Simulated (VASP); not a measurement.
# SiC (F-43m) in VASP: further runs, part 2 of 2

VASP 6.6.1. The steps go on from the part before.

**4. Relaxation of cell and atoms, PBE, target pressure 187.5 GPa, at which the enthalpy is minimised**

This run uses another cell than the first one, of 6.98 Å³/atom.

INCAR

```
ALGO = Normal
EDIFF = 1E-7
EDIFFG = -0.004
ENCUT = 600
GGA = PE
GGA_COMPAT = F
IBRION = 2
ISIF = 3
ISMEAR = 0
LASPH = T
LCHARG = F
LREAL = F
LWAVE = F
NELM = 120
NELMIN = 4
NSW = 70
PREC = Accurate
PSTRESS = 1875.0
SIGMA = 0.02
```

KPOINTS

```
k-points
0
Gamma
  16 16 16
```

POSCAR

```
SiC
1.0
    0.0000000000      1.9110025703      1.9110025703
    1.9110025703      0.0000000000      1.9110025703
    1.9110025703      1.9110025703      0.0000000000
Si C
1 1
Direct
    0.0000000000      0.0000000000      0.0000000000
    0.2500000000      0.2500000000      0.2500000000
```

Potentials or basis: VASP PAW PBE potentials, release 64 (Si, C).

On the command line:

```
cat potpaw_PBE.64/Si/POTCAR potpaw_PBE.64/C/POTCAR > POTCAR
mpirun -np 1 vasp_std > vasp.out
```

OUTCAR:

```text
EDIFF = 1E-7
   EDIFFG = -0.004
   ENCUT = 600
   GGA = PE
   IBRION = 2
   ISIF = 3
   ISMEAR = 0
   LASPH = T
   LREAL = F
   NELM = 120
   NELMIN = 4
   NSW = 70
   PREC = Accurate
   PSTRESS = 1875.0

 ion  position               nearest neighbor table
   1  0.000  0.000  0.000-   2 1.65   2 1.65   2 1.65   2 1.65
   2  0.250  0.250  0.250-   1 1.65   1 1.65   1 1.65   1 1.65

  LATTYP: Found a face centered cubic cell.
 ALAT       =     3.8220051406

  Lattice vectors:

 A1 = (   0.0000000000,   1.9110025703,   1.9110025703)
 A2 = (   1.9110025703,   0.0000000000,   1.9110025703)
 A3 = (   1.9110025703,   1.9110025703,   0.0000000000)

Analysis of symmetry for initial positions (statically):
=====================================================================
 Subroutine PRICEL returns:
 Original cell was already a primitive cell.

 Routine SETGRP: Setting up the symmetry group for a
 face centered cubic supercell.

 Subroutine GETGRP returns: Found 24 space group operations
 (whereof 24 operations were pure point group operations)
 out of a pool of 48 trial point group operations.

The static configuration has the point symmetry T_d .

Analysis of symmetry for dynamics (positions and initial velocities):
=====================================================================
 Subroutine PRICEL returns:
 Original cell was already a primitive cell.

 Routine SETGRP: Setting up the symmetry group for a
 face centered cubic supercell.

 Subroutine GETGRP returns: Found 24 space group operations
 (whereof 24 operations were pure point group operations)
 out of a pool of 48 trial point group operations.

The dynamic configuration has the point symmetry T_d .

 Subroutine INISYM returns: Found 24 space group operations
 (whereof 24 operations are pure point group operations),
 and found     1 'primitive' translations

----------------------------------------------------------------------------------------

                                     Primitive cell

  volume of cell :      13.9577

  direct lattice vectors                    reciprocal lattice vectors
     0.000000000  1.911002570  1.911002570    -0.261642767  0.261642767  0.261642767
     1.911002570  0.000000000  1.911002570     0.261642767 -0.261642767  0.261642767
     1.911002570  1.911002570  0.000000000     0.261642767  0.261642767 -0.261642767

  length of vectors
     2.702565753  2.702565753  2.702565753     0.453178566  0.453178566  0.453178566

  position of ions in fractional coordinates (direct lattice)
     0.000000000  0.000000000  0.000000000
     0.250000000  0.250000000  0.250000000

  ion indices of the primitive-cell ions
   primitive index   ion index
                 1           1
                 2           2

----------------------------------------------------------------------------------------

 KPOINTS: k-points

Automatic generation of k-mesh.
 Grid dimensions read from file:
 generate k-points for:   16   16   16
[... 23 lines left out ...]
  0.125000  0.000000  0.000000      8.000000
  0.187500  0.000000  0.000000      8.000000
  0.250000  0.000000  0.000000      8.000000
  0.312500  0.000000  0.000000      8.000000
[... 16 lines left out ...]
 -0.125000  0.062500  0.000000     24.000000
 -0.062500  0.062500  0.000000     12.000000
 [... further k-points ...]
   k-points           NKPTS =    145   k-points in BZ     NKDIM =    145   number of bands    NBANDS=      8
   number of dos      NEDOS =    301   number of ions     NIONS =      2
   total plane-waves  NPLWV =  13824
   dimension x,y,z NGX =    24 NGY =   24 NGZ =   24
   dimension x,y,z NGXF=    48 NGYF=   48 NGZF=   48
   ions per type =               1   1
   NGX,Y,Z   is equivalent  to a cutoff of  14.76, 14.76, 14.76 a.u.
   NGXF,Y,Z  is equivalent  to a cutoff of  29.53, 29.53, 29.53 a.u.
 SYSTEM =  unknown system
   PREC   = accura    normal or accurate (medium, high low for compatibility)
   ISTART =      0    job   : 0-new  1-cont  2-samecut
   ICHARG =      2    charge: 1-file 2-atom 10-const
   ISPIN  =      1    spin polarized calculation?
   LNONCOLLINEAR =      F non collinear calculations
   LSORBIT =      F    spin-orbit coupling
   LASPH  =      T    aspherical Exc in radial PAW
   ENCUT  =  600.0 eV  44.10 Ry    6.64 a.u.   5.40  5.40  5.40*2*pi/ulx,y,z
   NELM   =    120;   NELMIN=  4; NELMDL= -5     # of ELM steps
   EDIFF  = 0.1E-06   stopping-criterion for ELM
   LREAL  =      F    real-space projection
   EDIFFG = -.4E-02   stopping-criterion for IOM
   NSW    =     70    number of steps for IOM
   IBRION =      2    ionic relax: 0-MD 1-quasi-New 2-CG
   NFREE  =      1    steps in history (QN), initial steepest desc. (CG)
   ISIF   =      3    stress and relaxation
   ISYM   =      2    0-nonsym 1-usesym 2-fastsym
   POTIM  = 0.5000    time-step for ionic-motion
   TEBEG  =    0.0;   TEEND  =   0.0 temperature during run
   PSTRESS= 1875.0 pullay stress
   NELECT =       8.0000    total number of electrons
   NUPDOWN=      -1.0000    fix difference up-down
   EMIN   =  10.00;   EMAX   =-10.00  energy-range for DOS
   EFERMI =   0.00;   METHOD = LEGACY
   ISMEAR =     0;   SIGMA  =   0.02  broadening in eV -4-tet -1-fermi 0-gaus
   EFERMI_NEDOS =   21; number of points for ismear=-14 and -15
   IALGO  =     38    algorithm
   IMIX   =      4    mixing-type and parameters
     AMIX     =   0.40;   BMIX     =  1.00
     AMIX_MAG =   1.60;   BMIX_MAG =  1.00
  volume/ion in A,a.u.               =       6.98        47.10
  Fermi-wavevector in a.u.,A,eV,Ry     =   1.359879  2.569798 25.160853  1.849271
  Thomas-Fermi vector in A             =   2.486589
   LORBIT       =      0    0 simple, 1 ext, 2 COOP (PROOUT), +10 PAW based schemes
   GGA     = PE    functional components
   LHFCALC =     F    Hartree Fock is set to
   AEXX    =    0.0000 exact exchange contribution
   IVDW    =     0    specifies the selected vdW correction
   LEPSILON=     F    determine dielectric tensor
   LRPA    =     F    only Hartree local field effects (RPA)
 conjugate gradient relaxation of ions
 non-spin polarized calculation
 Gauss-broadening in eV      SIGMA  =   0.02
  energy-cutoff  :      600.00
  volume of cell :       13.96
 maximum number of plane-waves:       487
 NGX is ok and might be reduce to    24

--------------------------------------- Ionic step        1  -------------------------------------------

 number of electron       8.0000000 magnetization

 Free energy of the ion-electron system (eV)
  ---------------------------------------------------
  ext. energy  EPLUGINS =         0.00000000
  ---------------------------------------------------
  free energy    TOTEN  =       -12.08438174 eV

  energy without entropy =      -12.08438174  energy(sigma->0) =      -12.08438174

------------------------ aborting loop because EDIFF is reached ----------------------------------------

  FORCE on cell =-STRESS in cart. coord.  units (eV):
  Direction    XX          YY          ZZ          XY          YZ          ZX
  --------------------------------------------------------------------------------------
  -------------------------------------------------------------------------------------
  Total       16.2809718     16.2809718     16.2809718     -0.0000000      0.0000000      0.0000000
  in kB     1868.8614128   1868.8614128   1868.8614128     -0.0000000      0.0000000      0.0000000
  external PRESSURE =      -6.1385872 kB  Pullay stress =    1875.0000000 kB
[... 63 lines left out ...]
--------------------------------------- Ionic step        3  -------------------------------------------

 number of electron       8.0000000 magnetization

 Free energy of the ion-electron system (eV)
  ---------------------------------------------------
  ext. energy  EPLUGINS =         0.00000000
  ---------------------------------------------------
  free energy    TOTEN  =       -12.07141389 eV

  energy without entropy =      -12.07141389  energy(sigma->0) =      -12.07141389

 E-fermi :  13.3347     XC(G=0): -13.1687

 val. band max:       13.1903801250   @ k =  -0.0625   0.0625   0.0000
 cond. band min:      14.0735397556   @ k =   0.5000   0.5000   0.0000
 fundamental gap:      0.8831596307
 Fermi energy:        13.3346928663

 k-point     1 :       0.0000    0.0000    0.0000
  band No.  band energies     occupation
      1      -5.6392      2.00000
      2      13.1766      2.00000
      3      13.1766      2.00000
      4      13.1766      2.00000
      5      23.8687      0.00000
      6      23.8687      0.00000
      7      23.8687      0.00000
      8      24.2694      0.00000
[... 243 lines left out ...]
 k-point    24 :      -0.0625    0.0625    0.0000
  band No.  band energies     occupation
      1      -5.3654      2.00000
      2      12.2171      2.00000
      3      12.6975      2.00000
      4      13.1904      2.00000
      5      23.5184      0.00000
      6      24.0502      0.00000
      7      24.3678      0.00000
      8      25.0503      0.00000

 [... further k-points ...]
[... 5 lines left out ...]
  --------------------------------------------------------------------------------------
  -------------------------------------------------------------------------------------
  Total       16.3230381     16.3230381     16.3230381     -0.0000000     -0.0000000      0.0000000
  in kB     1875.1813570   1875.1813570   1875.1813570     -0.0000000     -0.0000000      0.0000000
  external PRESSURE =       0.1813570 kB  Pullay stress =    1875.0000000 kB
[... 21 lines left out ...]
  energy  without entropy=      -12.0714138852  energy(sigma->0) =      -12.07141389

  enthalpy is  TOTEN    =         4.2500455241 eV   P V=       16.3214594092

 reached required accuracy - stopping structural energy minimisation
```

OSZICAR:

```text
N       E                     dE             d eps       ncg     rms          rms(c)
DAV:   1     0.683189372041E+01    0.68319E+01   -0.50381E+03  2528   0.996E+02
DAV:   2    -0.151136777931E+02   -0.21946E+02   -0.20103E+02  3184   0.121E+02
DAV:   3    -0.153614230026E+02   -0.24775E+00   -0.24775E+00  2912   0.153E+01
[... 22 lines left out ...]
DAV:   2    -0.120714276258E+02    0.42572E-04   -0.79975E-05  2608   0.678E-02    0.395E-02
DAV:   3    -0.120714160249E+02    0.11601E-04   -0.21873E-05  2960   0.327E-02    0.766E-03
DAV:   4    -0.120714143865E+02    0.16384E-05   -0.11534E-06  2752   0.847E-03    0.265E-03
DAV:   5    -0.120714139845E+02    0.40198E-06   -0.63765E-08  1456   0.212E-03    0.225E-03
DAV:   6    -0.120714138852E+02    0.99346E-07   -0.71355E-09  1160   0.862E-04
   3 F= 0.42500455E+01 E0= 0.42500455E+01  d E =-.220956E-04
```

CONTCAR:

```text
SiC
   1.00000000000000
    -0.0000000000000000    1.9104958617536569    1.9104958617536569
     1.9104958617536569    0.0000000000000000    1.9104958617536569
     1.9104958617536569    1.9104958617536569    0.0000000000000000
  Si              C
     1     1
Direct
     0.0000000000000000    0.0000000000000000    0.0000000000000000
     0.2500000000000000    0.2500000000000000    0.2500000000000000

  0.00000000E+00  0.00000000E+00  0.00000000E+00
  0.00000000E+00  0.00000000E+00  0.00000000E+00
```

Wall time 54 s (1 thread of Intel Xeon 8481C, shared host); peak memory 0.15 GiB.

Results:

| Property | Result |
| --- | --- |
| Free energy | -12.0714 eV |
| Relaxed volume | 6.97 Å³/atom |
| Relaxed cell | a = 2.702 Å, b = 2.702 Å, c = 2.702 Å, α = 60.00°, β = 60.00°, γ = 60.00° |
| Space group after relaxing (to 0.1 Å) | F-43m (No. 216) |
| Energy change on relaxing (the run minimises the enthalpy) | +6.5 meV/atom |
| Ionic steps | 3 |
| Pressure after relaxing | 187.5 GPa |
| Band gap on the k mesh | 0.88 eV (least direct gap 4.79 eV) |

Step by step:
```csv
step,energy change (eV),largest force (eV/Å),pressure (GPa),volume (Å³)
1,0.0000,0.0000,186.89,13.96
2,0.0634,0.0000,189.99,13.90
3,0.0130,0.0000,187.52,13.95
```

Final structure:
```xyz
2
Lattice="0.0000 1.9105 1.9105 1.9105 0.0000 1.9105 1.9105 1.9105 0.0000" Properties=species:S:1:pos:R:3 pbc="T T T"
Si    0.0000    0.0000    0.0000
C     0.9552    0.9552    0.9552
```

Caveat: the cell is relaxed towards a set pressure, so the run minimises the enthalpy, not the energy. A k mesh can miss the band edges.

**5. The runs side by side**

| task | cell | gap on the mesh (eV) | pressure (GPa) |
| --- | --- | --- | --- |
| single point | a = 2.783 Å, angles 60.0°, 2 atoms | 1.01 | 124.5 |
| relaxation of cell and atoms | relaxed to 187.5 GPa from a = 2.783 Å, angles 60.0°, 2 atoms | 0.88 | 187.5 |
| relaxation of cell and atoms | relaxed to 187.5 GPa from a = 2.703 Å, angles 60.0°, 2 atoms | 0.88 | 187.5 |

Alike in all rows: level PBE; potentials or basis VASP PAW PBE potentials, release 64 (Si, C); no spin polarisation; k mesh 16 × 16 × 16; cutoff (eV) 600; smearing gaussian 0.02 eV.

Caveats: the cell is relaxed towards a set pressure, so the run minimises the enthalpy, not the energy (at least some runs); the cell stands under pressure (at least some runs).

Total energies depend on the potentials used, so only differences within one code and one set of settings carry meaning.
